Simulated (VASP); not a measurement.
# TiO2 (I4_1/amd) in VASP: notebook

The runs below take TiO2 through single point, with PBE, r2SCANh.

Program: VASP 6.6.1. These are calculated values, not measurements. Logs are shortened: lines on timing, memory, paths and dates and some standing lists are left out, and cuts for length are marked.

### 1 The cell of the first run

The structure is tetragonal, space group I4_1/amd (No. 141). Conventional cell: a = 3.799 Å, b = 3.799 Å, c = 9.703 Å, α = 90.00°, β = 90.00°, γ = 90.00°. Ti (site symmetry -4m2) has 6 O at 1.95 to 2.00 Å within 2.6 Å. O (site symmetry 2mm) has 3 Ti at 1.95 to 2.00 Å and 2 O at 2.47 Å within 2.6 Å.

### 2 Single point, PBE

Input file INCAR:

```
SYSTEM = TiO2
PREC = Accurate ; ENCUT = 600
EDIFF = 1E-6 ; ISMEAR = 0
SIGMA = 0.01 ; LREAL = .False.
LASPH = .True. ; NELM = 120
ALGO = Normal ; ISIF = 2
LWAVE = .False. ; LCHARG = .True.
GGA = PE ; LELF = .True.
LVHAR = .True. ; NBANDS = 114
GGA_COMPAT = .False.
```

Input file KPOINTS:

```
Automatic mesh
0
Gamma
  1 1 1
  0 0 0
```

Input file POSCAR:

```
TiO2
1.0
    0.0000000000     -7.5970067481      0.0000000000
    7.5970067481      0.0000000000      0.0000000000
   -1.8992516870      1.8992516870      4.8515712595
Ti O
8 16
Direct
    0.0000000000      0.0000000000      0.0000000000
    0.3750000000      0.1250000000      0.5000000000
    0.0000000000      0.5000000000      0.0000000000
    0.3750000000      0.6250000000      0.5000000000
    0.5000000000      0.0000000000      0.0000000000
    0.8750000000      0.1250000000      0.5000000000
    0.5000000000      0.5000000000      0.0000000000
    0.8750000000      0.6250000000      0.5000000000
    0.4782044933      0.2282044933      0.9128179732
    0.1032044933      0.1032044933      0.4128179732
    0.2717955067      0.0217955067      0.0871820268
    0.3967955067      0.3967955067      0.5871820268
    0.4782044933      0.7282044933      0.9128179732
    0.1032044933      0.6032044933      0.4128179732
    0.2717955067      0.5217955067      0.0871820268
    0.3967955067      0.8967955067      0.5871820268
    0.9782044933      0.2282044933      0.9128179732
    0.6032044933      0.1032044933      0.4128179732
    0.7717955067      0.0217955067      0.0871820268
    0.8967955067      0.3967955067      0.5871820268
    0.9782044933      0.7282044933      0.9128179732
    0.6032044933      0.6032044933      0.4128179732
    0.7717955067      0.5217955067      0.0871820268
    0.8967955067      0.8967955067      0.5871820268
```

Potentials or basis: VASP PAW PBE potentials, release 64 (Ti_sv, O).

The run is started by

```console
$ cat potpaw_PBE.64/Ti_sv/POTCAR potpaw_PBE.64/O/POTCAR > POTCAR
$ mpirun -np 1 vasp_gam > vasp.out
```

OUTCAR:

```text
SYSTEM = TiO2
   PREC = Accurate
   ENCUT = 600
   EDIFF = 1E-6
   ISMEAR = 0
   LREAL = .False.
   LASPH = .True.
   NELM = 120
   ISIF = 2
   GGA = PE

 ion  position               nearest neighbor table
   1  0.000  0.000  0.000-  17 1.95  19 1.95  11 1.95  21 1.95  10 2.00  24 2.00
   2  0.375  0.125  0.500-  16 1.95  18 1.95  10 1.95  12 1.95  11 2.00   9 2.00
   3  0.000  0.500  0.000-  21 1.95  23 1.95  15 1.95  17 1.95  14 2.00  20 2.00
   4  0.375  0.625  0.500-  12 1.95  22 1.95  16 1.95  14 1.95  13 2.00  15 2.00
   5  0.500  0.000  0.000-   9 1.95  11 1.95  13 1.95  19 1.95  18 2.00  16 2.00
   6  0.875  0.125  0.500-  10 1.95  24 1.95  20 1.95  18 1.95  17 2.00  19 2.00
   7  0.500  0.500  0.000-  13 1.95  15 1.95   9 1.95  23 1.95  22 2.00  12 2.00
   8  0.875  0.625  0.500-  14 1.95  20 1.95  22 1.95  24 1.95  23 2.00  21 2.00
   9  0.478  0.228  0.913-   5 1.95   7 1.95   2 2.00
  10  0.103  0.103  0.413-   6 1.95   2 1.95   1 2.00
  11  0.272  0.022  0.087-   5 1.95   1 1.95   2 2.00
  12  0.397  0.397  0.587-   4 1.95   2 1.95   7 2.00
  13  0.478  0.728  0.913-   7 1.95   5 1.95   4 2.00
  14  0.103  0.603  0.413-   8 1.95   4 1.95   3 2.00
[... 8 lines left out ...]
  23  0.772  0.522  0.087-   3 1.95   7 1.95   8 2.00
  24  0.897  0.897  0.587-   6 1.95   8 1.95   1 2.00

  LATTYP: Found a base centered monoclinic cell.
 ALAT       =    10.7437899766
 B/A-ratio  =     1.0000000000
 C/A-ratio  =     0.5161543359
 COS(beta)  =    -0.4843512543

  Lattice vectors:

 A1 = (   0.0000000000,  -7.5970067481,   0.0000000000)
 A2 = (   7.5970067481,   0.0000000000,   0.0000000000)
 A3 = (  -1.8992516870,   1.8992516870,   4.8515712595)

Analysis of symmetry for initial positions (statically):
=====================================================================
 Subroutine PRICEL returns following result:

  LATTYP: Found a body centered tetragonal cell.
 ALAT       =     3.7985033741
 C/A-ratio  =     2.5544646308

  Lattice vectors:

 A1 = (  -1.8992516870,  -1.8992516870,  -4.8515712595)
 A2 = (   1.8992516870,   1.8992516870,  -4.8515712595)
 A3 = (   1.8992516870,  -1.8992516870,   4.8515712595)

   4 primitive cells build up your supercell.

 Routine SETGRP: Setting up the symmetry group for a
 base centered monoclinic supercell.

 Subroutine GETGRP returns: Found  4 space group operations
 (whereof  2 operations were pure point group operations)
 out of a pool of  4 trial point group operations.

The static configuration has the point symmetry C_2 .
 The point group associated with its full space group is C_2h.

Analysis of symmetry for dynamics (positions and initial velocities):
[... 113 lines left out ...]
   ISIF   =      2    stress and relaxation
   ISYM   =      2    0-nonsym 1-usesym 2-fastsym
   POTIM  = 0.5000    time-step for ionic-motion
   TEBEG  =    0.0;   TEEND  =   0.0 temperature during run
   PSTRESS=    0.0 pullay stress
   NELECT =     192.0000    total number of electrons
   NUPDOWN=      -1.0000    fix difference up-down
   EMIN   =  10.00;   EMAX   =-10.00  energy-range for DOS
   EFERMI =   0.00;   METHOD = LEGACY
   ISMEAR =     0;   SIGMA  =   0.01  broadening in eV -4-tet -1-fermi 0-gaus
   EFERMI_NEDOS =   21; number of points for ismear=-14 and -15
   IALGO  =     38    algorithm
   IMIX   =      4    mixing-type and parameters
     AMIX     =   0.40;   BMIX     =  1.00
     AMIX_MAG =   1.60;   BMIX_MAG =  1.00
  volume/ion in A,a.u.               =      11.67        78.73
  Fermi-wavevector in a.u.,A,eV,Ry     =   1.443620  2.728045 28.355051  2.084037
  Thomas-Fermi vector in A             =   2.562007
   LORBIT       =      0    0 simple, 1 ext, 2 COOP (PROOUT), +10 PAW based schemes
   GGA     = PE    functional components
   LHFCALC =     F    Hartree Fock is set to
   AEXX    =    0.0000 exact exchange contribution
   IVDW    =     0    specifies the selected vdW correction
   LEPSILON=     F    determine dielectric tensor
   LRPA    =     F    only Hartree local field effects (RPA)
 non-spin polarized calculation
 Gauss-broadening in eV      SIGMA  =   0.01
  energy-cutoff  :      600.00
  volume of cell :      280.01
 maximum number of plane-waves:      4677
 NGX is ok and might be reduce to    64

 number of electron     191.9999977 magnetization

 Free energy of the ion-electron system (eV)
  ---------------------------------------------------
  ext. energy  EPLUGINS =         0.00000000
  ---------------------------------------------------
  free energy    TOTEN  =      -215.97858458 eV

  energy without entropy =     -215.97858458  energy(sigma->0) =     -215.97858458

 E-fermi :   3.3032     XC(G=0): -10.5876

 val. band max:        3.1022575648   @ k =   0.0000   0.0000   0.0000
 cond. band min:       5.2718774504   @ k =   0.0000   0.0000   0.0000
 fundamental gap:      2.1696198856
 Fermi energy:         3.3031867754

 k-point     1 :       0.0000    0.0000    0.0000
  band No.  band energies     occupation
      1     -53.2794      2.00000
      2     -53.2646      2.00000
      3     -53.2646      2.00000
      4     -53.2497      2.00000
      5     -53.2497      2.00000
      6     -53.2391      2.00000
[... 100 lines left out ...]
    107       6.6992      0.00000
    108       6.6992      0.00000
 [bands above 108 left out]

------------------------ aborting loop because EDIFF is reached ----------------------------------------

  FORCE on cell =-STRESS in cart. coord.  units (eV):
  Direction    XX          YY          ZZ          XY          YZ          ZX
  --------------------------------------------------------------------------------------
  -------------------------------------------------------------------------------------
  Total       -7.7858410     -7.7858410     12.0084154     -0.0820867     -0.2748286      0.2748307
  in kB      -44.5500993    -44.5500993     68.7114077     -0.4696949     -1.5725524      1.5725644
  external PRESSURE =      -6.7962636 kB  Pullay stress =       0.0000000 kB

 VOLUME and BASIS-vectors are now :
 -----------------------------------------------------------------------------
  energy-cutoff  :      600.00
  volume of cell :      280.01
      direct lattice vectors                 reciprocal lattice vectors
     0.000000000 -7.597006748  0.000000000     0.000000000 -0.131630790  0.051529698
     7.597006748  0.000000000  0.000000000     0.131630790  0.000000000  0.051529698
    -1.899251687  1.899251687  4.851571260     0.000000000  0.000000000  0.206118790

 POSITION                                       TOTAL-FORCE (eV/Angst)
 -----------------------------------------------------------------------------------
      0.00000      0.00000      0.00000        -0.016719     -0.016719     -0.000000
      0.00000     -1.89925      2.42579         0.016719      0.016719     -0.000000
      3.79850      0.00000      0.00000        -0.016719     -0.016719     -0.000000
      3.79850     -1.89925      2.42579         0.016719      0.016719     -0.000000
      0.00000     -3.79850      0.00000        -0.016719     -0.016719     -0.000000
      0.00000     -5.69776      2.42579         0.016719      0.016719     -0.000000
[... 16 lines left out ...]
      3.79850     -5.69776      0.42297        -0.098164     -0.060532      0.177279
      5.69776     -5.69776      2.84876         0.060532      0.098164      0.177279
 -----------------------------------------------------------------------------------
    total drift:                                0.000000     -0.000000      0.000000

  FREE ENERGIE OF THE ION-ELECTRON SYSTEM (eV)
  ---------------------------------------------------
  free  energy   TOTEN  =      -215.9785845837 eV

  energy  without entropy=     -215.9785845837  energy(sigma->0) =     -215.97858458
```

Run time: 2.2 min. Hardware: 1 thread of Intel Xeon 8481C, shared host; peak memory 0.43 GiB.

Results:

```
Free energy   : -215.9786 eV
Pressure      : -0.7 GPa
Largest force : 0.211 eV/Å
```

Forces on the atoms (eV/Å):
```
Ti  -0.017 -0.017  0.000
Ti   0.017  0.017  0.000
Ti  -0.017 -0.017  0.000
Ti   0.017  0.017  0.000
Ti  -0.017 -0.017  0.000
Ti   0.017  0.017  0.000
Ti  -0.017 -0.017  0.000
Ti   0.017  0.017  0.000
O   -0.061 -0.098 -0.177
O    0.098  0.061 -0.177
O   -0.098 -0.061  0.177
O    0.061  0.098  0.177
O   -0.061 -0.098 -0.177
O    0.098  0.061 -0.177
O   -0.098 -0.061  0.177
O    0.061  0.098  0.177
O   -0.061 -0.098 -0.177
O    0.098  0.061 -0.177
O   -0.098 -0.061  0.177
O    0.061  0.098  0.177
O   -0.061 -0.098 -0.177
O    0.098  0.061 -0.177
O   -0.098 -0.061  0.177
O    0.061  0.098  0.177
```

Caveat: the k points lie up to 1.28 Å⁻¹ apart, too coarse for converged energies, forces and pressures.

### 3 Single point, r2SCANh

POSCAR is that of step 2.

Input file INCAR.step1:

```
  ALGO = Normal
  EDIFF = 1E-5
  ENCUT = 580
  GGA = PE
  GGA_COMPAT = False
  ISIF = 2
  ISMEAR = 0
  LASPH = True
  LCHARG = False
  LREAL = False
  LWAVE = True
  NBANDS = 114
  NELM = 120
  PREC = Accurate
  SIGMA = 0.01
```

Input file INCAR.step2:

```
  AEXX = 0.1
  ALGO = Normal
  EDIFF = 1E-6
  ENCUT = 580
  GGA_COMPAT = False
  ISIF = 2
  ISMEAR = 0
  ISTART = 1
  LASPH = True
  LCHARG = False
  LHFCALC = True
  LMIXTAU = True
  LREAL = False
  LWAVE = False
  METAGGA = R2SCAN
  NBANDS = 114
  NELM = 120
  PREC = Accurate
  PRECFOCK = Fast
  SIGMA = 0.01
```

Input file KPOINTS:

```
k-points
0
Gamma
  1 1 1
```

Potentials or basis: VASP PAW PBE potentials, release 64 (Ti_sv, O).

The run is started by

```console
$ cat potpaw_PBE.64/Ti_sv/POTCAR potpaw_PBE.64/O/POTCAR > POTCAR
$ cp INCAR.step1 INCAR
$ mpirun -np 1 vasp_gam > vasp.out
$ cp INCAR.step2 INCAR
$ mpirun -np 1 vasp_gam > vasp.out
```

Run time: 9.2 min. Hardware: 1 thread of Intel Xeon 8481C, shared host; peak memory 0.52 GiB.

The run converged. Its results:

```
Free energy   : -301.5005 eV
Pressure      : -7.2 GPa
Largest force : 0.347 eV/Å
```

Forces on the atoms (eV/Å):
```
Ti  -0.001 -0.001  0.000
Ti   0.001  0.001  0.000
Ti  -0.001 -0.001  0.000
Ti   0.001  0.001  0.000
Ti  -0.001 -0.001  0.000
Ti   0.001  0.001  0.000
Ti  -0.001 -0.001  0.000
Ti   0.001  0.001  0.000
O   -0.075 -0.097 -0.324
O    0.097  0.075 -0.324
O   -0.097 -0.075  0.324
O    0.075  0.097  0.324
O   -0.075 -0.097 -0.324
O    0.097  0.075 -0.324
O   -0.097 -0.075  0.324
O    0.075  0.097  0.324
O   -0.075 -0.097 -0.324
O    0.097  0.075 -0.324
O   -0.097 -0.075  0.324
O    0.075  0.097  0.324
O   -0.075 -0.097 -0.324
O    0.097  0.075 -0.324
O   -0.097 -0.075  0.324
O    0.075  0.097  0.324
```

Stress tensor (GPa, compression positive):
```
-10.50   0.03   0.14
  0.03 -10.50  -0.14
  0.14  -0.14  -0.73
```

Levels at points of the mesh, in eV from the Fermi level:
```tsv
k point	band 92	band 93	band 94	band 95	band 96	band 97	band 98	band 99	band 100	band 101
(0.00, 0.00, 0.00)	-0.83	-0.57	-0.57	-0.17	-0.17	3.37	4.08	4.50	4.50	4.51
```

Caveat: the k points lie up to 1.28 Å⁻¹ apart, too coarse for converged energies, forces and pressures; the PAW data sets were made with another functional, which shifts forces and pressure a little.
